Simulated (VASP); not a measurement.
# Zr3O (P6_322) in VASP: vibrations by perturbation theory with LDA

Aim: the vibrations by perturbation theory of Zr3O with LDA.

Program: VASP 6.6.1. These are calculated values, not measurements. Logs are shortened: lines on timing, memory, paths and dates and some standing lists are left out, and cuts for length are marked.

## (1) The cell of the first run

The structure is hexagonal, space group P6_322 (No. 182). Conventional cell: a = 5.537 Å, b = 5.537 Å, c = 5.127 Å, α = 90.00°, β = 90.00°, γ = 120.00°. Zr (site symmetry 2) has 2 O at 2.23 Å within 2.9 Å. Within 2.9 Å of O (site symmetry 32) lie 6 Zr at 2.23 Å.

## (2) Vibrations by perturbation theory, LDA

Contents of INCAR:

```
SYSTEM = Zr3O
  PREC = Accurate
  ENCUT = 520
  EDIFF = 1E-8
  ISMEAR = -1
  SIGMA = 0.15
  LREAL = .FALSE.
  LASPH = .TRUE.
  NELM = 60
  ALGO = Normal
  ISIF = 2
  LWAVE = .FALSE.
  LCHARG = .TRUE.
  IBRION = 8
  NSW = 1
  KPAR = 4
```

Contents of KPOINTS:

```
Automatic mesh
0
G
  6 6 8
  0 0 0
```

Contents of POSCAR:

```
Zr3O
1.0
    5.5367997796      0.0000000000      0.0000000000
   -2.7683998898      4.7950092648      0.0000000000
    0.0000000000      0.0000000000      5.1267089068
Zr O
6 2
Direct
    0.3406724946      0.0000000000      0.0000000000
    0.3406724946      0.3406724946      0.5000000000
    0.0000000000      0.3406724946      0.0000000000
    0.6593275054      0.0000000000      0.5000000000
    0.6593275054      0.6593275054      0.0000000000
    0.0000000000      0.6593275054      0.5000000000
    0.3333333333      0.6666666667      0.2500000000
    0.6666666667      0.3333333333      0.7500000000
```

Potentials or basis: VASP PAW LDA potentials, release 64 (Zr_sv, O).

Started as:

```bash
$ cat potpaw_LDA.64/Zr_sv/POTCAR potpaw_LDA.64/O/POTCAR > POTCAR
$ mpirun -np 4 vasp_std > vasp.out
```

OUTCAR:

```text
SYSTEM = Zr3O
   PREC = Accurate
   ENCUT = 520
   EDIFF = 1E-8
   ISMEAR = -1
   LREAL = .FALSE.
   LASPH = .TRUE.
   NELM = 60
   ISIF = 2
   IBRION = 8
   NSW = 1

 ion  position               nearest neighbor table
   1  0.341  0.000  0.000-   7 2.23   8 2.23   4 3.11   4 3.11   5 3.16   3 3.16   3 3.16   5 3.16
                             2 3.18   2 3.18   6 3.18   6 3.18   3 3.27   5 3.27
   2  0.341  0.341  0.500-   7 2.23   8 2.23   5 3.11   5 3.11   4 3.16   4 3.16   6 3.16   6 3.16
                             1 3.18   1 3.18   3 3.18   3 3.18   6 3.27   4 3.27
   3  0.000  0.341  0.000-   8 2.23   7 2.23   6 3.11   6 3.11   1 3.16   1 3.16   5 3.16   5 3.16
                             4 3.18   4 3.18   2 3.18   2 3.18   5 3.27   1 3.27
   4  0.659  0.000  0.500-   8 2.23   7 2.23   1 3.11   1 3.11   6 3.16   2 3.16   2 3.16   6 3.16
                             3 3.18   5 3.18   5 3.18   3 3.18   6 3.27   2 3.27
   5  0.659  0.659  0.000-   8 2.23   7 2.23   2 3.11   2 3.11   1 3.16   1 3.16   3 3.16   3 3.16
                             4 3.18   4 3.18   6 3.18   6 3.18   3 3.27   1 3.27
   6  0.000  0.659  0.500-   7 2.23   8 2.23   3 3.11   3 3.11   4 3.16   4 3.16   2 3.16   2 3.16
                             1 3.18   1 3.18   5 3.18   5 3.18   2 3.27   4 3.27
   7  0.333  0.667  0.250-   1 2.23   6 2.23   4 2.23   3 2.23   2 2.23   5 2.23
   8  0.667  0.333  0.750-   4 2.23   3 2.23   1 2.23   6 2.23   5 2.23   2 2.23

  LATTYP: Found a hexagonal cell.
 ALAT       =     5.5367997796
 C/A-ratio  =     0.9259335918

  Lattice vectors:

 A1 = (   5.5367997796,   0.0000000000,   0.0000000000)
 A2 = (  -2.7683998898,   4.7950092648,   0.0000000000)
 A3 = (   0.0000000000,   0.0000000000,   5.1267089068)

Analysis of symmetry for initial positions (statically):
=====================================================================
 Subroutine PRICEL returns:
 Original cell was already a primitive cell.

 Routine SETGRP: Setting up the symmetry group for a
 hexagonal supercell.

 Subroutine GETGRP returns: Found 12 space group operations
[... 1523 lines left out ...]
     0.00000  0.00000 -0.04070

 INTERNAL STRAIN TENSOR FOR ION    8 for displacements in x,y,z  (eV/Angst):
          X           Y           Z          XY          YZ          ZX
  --------------------------------------------------------------------------------
  x    -0.00000    -0.00000     0.00000     3.31764    -1.39597     0.00000
  y     3.31764    -3.31764    -0.00000    -0.00000     0.00000     1.36765
  z     0.00000    -0.00000     0.00000     0.01969     0.00000     0.00000

 SECOND DERIVATIVES (NOT SYMMETRIZED)
 ------------------------------------
               1X          1Y          1Z          2X          2Y          2Z          3X          3Y          3Z          4X          4Y          4Z          5X          5Y          5Z          6X          6Y          6Z          7X          7Y          7Z          8X          8Y          8Z
  1X    -8.943509    0.000000    0.000000    0.081561   -0.419184    0.327494    2.634507   -0.581520   -0.387845    1.300854    0.000000    0.000000    2.634507    0.581520    0.387845    0.081561    0.419184   -0.327494    1.105260   -1.037036    0.873119    1.105260    1.037036   -0.873119
  1Y    -0.000000  -12.536953    4.049408   -0.610949    0.672790   -0.364946    2.064542    3.488946    0.089128    0.000000   -0.432385   -0.273765   -2.064542    3.488946    0.089128    0.610949    0.672790   -0.364946   -1.102430    2.322933   -1.612004    1.102430    2.322933   -1.612004
  1Z     0.000000    4.048286  -10.498259    0.150442   -0.466192    1.634044   -0.272234    0.292404    0.263868    0.000000    0.276766    2.961578    0.272234    0.292404    0.263868   -0.150442   -0.466192    1.634044    1.156239   -1.988738    1.870428   -1.156239   -1.988738    1.870428
  2X     0.078922   -0.609426    0.152305  -11.638592    1.556007   -3.506891    0.971044    0.097406    0.479799    2.633169   -2.063769   -0.271109    0.000924    0.750515    0.237087    3.917503    1.323803    0.116736    1.092099   -1.094832    0.959476    2.944931    0.040296    1.832596
  2Y    -0.417661    0.675429   -0.466091    1.556007   -9.841870    2.024704   -0.094359   -0.216693    0.101145    0.582292    3.490284   -0.291320    0.750515    0.867544   -0.136882   -1.322258    2.205949    0.380448   -1.029437    2.336094   -1.562145   -0.025099    0.483262   -0.049858
  2Z     0.328513   -0.363382    1.634044   -3.505918    2.024143  -10.498259    0.478955   -0.102809    1.634044   -0.389346   -0.089560    0.263868   -0.239687    0.138383    2.961578   -0.117112    0.381964    0.263868    1.144179   -1.995701    1.870428    2.300417    0.006963    1.870428
  3X     2.633169    2.063769   -0.271109    0.971044   -0.097406    0.479799  -11.638592   -1.556007   -3.506891    0.078922    0.609426    0.152305    3.917503   -1.323803    0.116736    0.000924   -0.750515    0.237087    1.092099    1.094832    0.959476    2.944931   -0.040296    1.832596
  3Y    -0.582292    3.490284    0.291320    0.094359   -0.216693   -0.101145   -1.556007   -9.841870   -2.024704    0.417661    0.675429    0.466091    1.322258    2.205949   -0.380448   -0.750515    0.867544    0.136882    1.029437    2.336094    1.562145    0.025099    0.483262    0.049858
  3Z    -0.389346    0.089560    0.263868    0.478955    0.102809    1.634044   -3.505918   -2.024143  -10.498259    0.328513    0.363382    1.634044   -0.117112   -0.381964    0.263868   -0.239687   -0.138383    2.961578    1.144179    1.995701    1.870428    2.300417   -0.006963    1.870428
  4X     1.300854    0.000000    0.000000    2.634507    0.581520   -0.387845    0.081561    0.419184    0.327494   -8.943509    0.000000    0.000000    0.081561   -0.419184   -0.327494    2.634507   -0.581520    0.387845    1.105260    1.037036    0.873119    1.105260   -1.037036   -0.873119
  4Y     0.000000   -0.432385    0.273765   -2.064542    3.488946   -0.089128    0.610949    0.672790    0.364946   -0.000000  -12.536953   -4.049408   -0.610949    0.672790    0.364946    2.064542    3.488946   -0.089128    1.102430    2.322933    1.612004   -1.102430    2.322933    1.612004
  4Z     0.000000   -0.276766    2.961578   -0.272234   -0.292404    0.263868    0.150442    0.466192    1.634044    0.000000   -4.048286  -10.498259   -0.150442    0.466192    1.634044    0.272234   -0.292404    0.263868    1.156239    1.988738    1.870428   -1.156239    1.988738    1.870428
  5X     2.633169   -2.063769    0.271109    0.000924    0.750515   -0.237087    3.917503    1.323803   -0.116736    0.078922   -0.609426   -0.152305  -11.638592    1.556007    3.506891    0.971044    0.097406   -0.479799    2.944931    0.040296   -1.832596    1.092099   -1.094832   -0.959476
  5Y     0.582292    3.490284    0.291320    0.750515    0.867544    0.136882   -1.322258    2.205949   -0.380448   -0.417661    0.675429    0.466091    1.556007   -9.841870   -2.024704   -0.094359   -0.216693   -0.101145   -0.025099    0.483262    0.049858   -1.029437    2.336094    1.562145
  5Z     0.389346    0.089560    0.263868    0.239687   -0.138383    2.961578    0.117112   -0.381964    0.263868   -0.328513    0.363382    1.634044    3.505918   -2.024143  -10.498259   -0.478955    0.102809    1.634044   -2.300417   -0.006963    1.870428   -1.144179    1.995701    1.870428
  6X     0.078922    0.609426   -0.152305    3.917503   -1.323803   -0.116736    0.000924   -0.750515   -0.237087    2.633169    2.063769    0.271109    0.971044   -0.097406   -0.479799  -11.638592   -1.556007    3.506891    2.944931   -0.040296   -1.832596    1.092099    1.094832   -0.959476
  6Y     0.417661    0.675429   -0.466091    1.322258    2.205949    0.380448   -0.750515    0.867544   -0.136882   -0.582292    3.490284   -0.291320    0.094359   -0.216693    0.101145   -1.556007   -9.841870    2.024704    0.025099    0.483262   -0.049858    1.029437    2.336094   -1.562145
  6Z    -0.328513   -0.363382    1.634044    0.117112    0.381964    0.263868    0.239687    0.138383    2.961578    0.389346   -0.089560    0.263868   -0.478955   -0.102809    1.634044    3.505918    2.024143  -10.498259   -2.300417    0.006963    1.870428   -1.144179   -1.995701    1.870428
  7X     1.098102   -1.102969    1.157614    1.084438   -1.027027    1.138934    1.084438    1.027027    1.138934    1.098102    1.102969    1.157614    2.935901   -0.026138   -2.296547    2.935901    0.026138   -2.296547  -11.276370   -0.000000    0.000000    1.039488    0.000000    0.000000
  7Y    -1.034915    2.314192   -1.983476   -1.095081    2.327856   -1.994261    1.095081    2.327856    1.994261    1.034915    2.314192    1.983476    0.041916    0.476393   -0.010785   -0.041916    0.476393    0.010785    0.000000  -11.276370   -0.000000    0.000000    1.039488   -0.000000
  7Z     0.878086   -1.610656    1.866125    0.955827   -1.565773    1.866125    0.955827    1.565773    1.866125    0.878086    1.610656    1.866125   -1.833912    0.044884    1.866125   -1.833912   -0.044884    1.866125   -0.000000   -0.000000  -11.668848    0.000000    0.000000    0.472095
  8X     1.098102    1.102969   -1.157614    2.935901   -0.026138    2.296547    2.935901    0.026138    2.296547    1.098102   -1.102969   -1.157614    1.084438   -1.027027   -1.138934    1.084438    1.027027   -1.138934    1.039488   -0.000000   -0.000000  -11.276370    0.000000   -0.000000
  8Y     1.034915    2.314192   -1.983476    0.041916    0.476393    0.010785   -0.041916    0.476393   -0.010785   -1.034915    2.314192    1.983476   -1.095081    2.327856    1.994261    1.095081    2.327856   -1.994261   -0.000000    1.039488   -0.000000   -0.000000  -11.276370    0.000000
  8Z    -0.878086   -1.610656    1.866125    1.833912   -0.044884    1.866125    1.833912    0.044884    1.866125   -0.878086    1.610656    1.866125   -0.955827    1.565773    1.866125   -0.955827   -1.565773    1.866125   -0.000000    0.000000    0.472095    0.000000   -0.000000  -11.668848

 Eigenvectors and eigenvalues of the dynamical matrix
 ----------------------------------------------------

   1 f  =   13.918845 THz    87.454684 2PiTHz  464.282701 cm-1    57.563693 meV
             X         Y         Z           dx          dy          dz
      1.886235  0.000000  0.000000    -0.000000   -0.064940    0.064151
      0.943118  1.633528  2.563354    -0.052065   -0.025240   -0.032076
     -0.943118  1.633528  0.000000    -0.052065    0.025240   -0.032075
      3.650564  0.000000  2.563354     0.000000    0.064940    0.064151
      1.825282  3.161481  0.000000     0.052065    0.025240   -0.032076
     -1.825282  3.161481  2.563354     0.052065   -0.025240   -0.032075
     -0.000000  3.196673  1.281677    -0.694920   -0.000003    0.000000
      2.768400  1.598336  3.845032     0.694920    0.000003    0.000000
[... 243 lines left out ...]
  24 f/i=    0.007625 THz     0.047908 2PiTHz    0.254337 cm-1     0.031534 meV
             X         Y         Z           dx          dy          dz
      1.886235  0.000000  0.000000     0.391960    0.060242   -0.000029
      0.943118  1.633528  2.563354     0.392229    0.060026    0.000150
     -0.943118  1.633528  0.000000     0.392281    0.060367    0.000179
      3.650564  0.000000  2.563354     0.391960    0.060242    0.000029
      1.825282  3.161481  0.000000     0.392229    0.060026   -0.000150
     -1.825282  3.161481  2.563354     0.392281    0.060367   -0.000179
     -0.000000  3.196673  1.281677     0.164693    0.025287    0.000000
      2.768400  1.598336  3.845032     0.164693    0.025287    0.000000

--------------------------------------------------------------------------------------------------------

 ELASTIC MODULI CONTR FROM IONIC RELAXATION (kBar)
 Direction    XX          YY          ZZ          XY          YZ          ZX
 --------------------------------------------------------------------------------
 XX        -476.6892    249.6479    -76.9931     -0.0000     -0.0000      0.0000
 YY         249.6479   -476.6892    -76.9931      0.0000      0.0000     -0.0000
 ZZ         -76.9931    -76.9931    -52.2190     -0.0000      0.0000     -0.0000
 XY          -0.0000      0.0000     -0.0000   -363.1704      0.0000      0.0000
 YZ          -0.0000      0.0000      0.0000      0.0000    -41.0393      0.0000
 ZX           0.0000     -0.0000     -0.0000      0.0000      0.0000    -40.9753
 --------------------------------------------------------------------------------
```

It took 48 min on 4 MPI ranks of AMD EPYC 7R13 (Zen 3), shared host; peak memory 1.6 GiB.

Results:

```
Highest phonon frequency at Γ, LO-TO splitting left out : 464 cm⁻¹
```

Phonon frequencies in cm⁻¹ (negative: imaginary):
```tsv
q point	frequencies
(0.000, 0.000, 0.000)	0 0 0 99 99 159 159 169 169 171 186 186 189 189 197 204 208 272 441 441 457 460 464 464
```
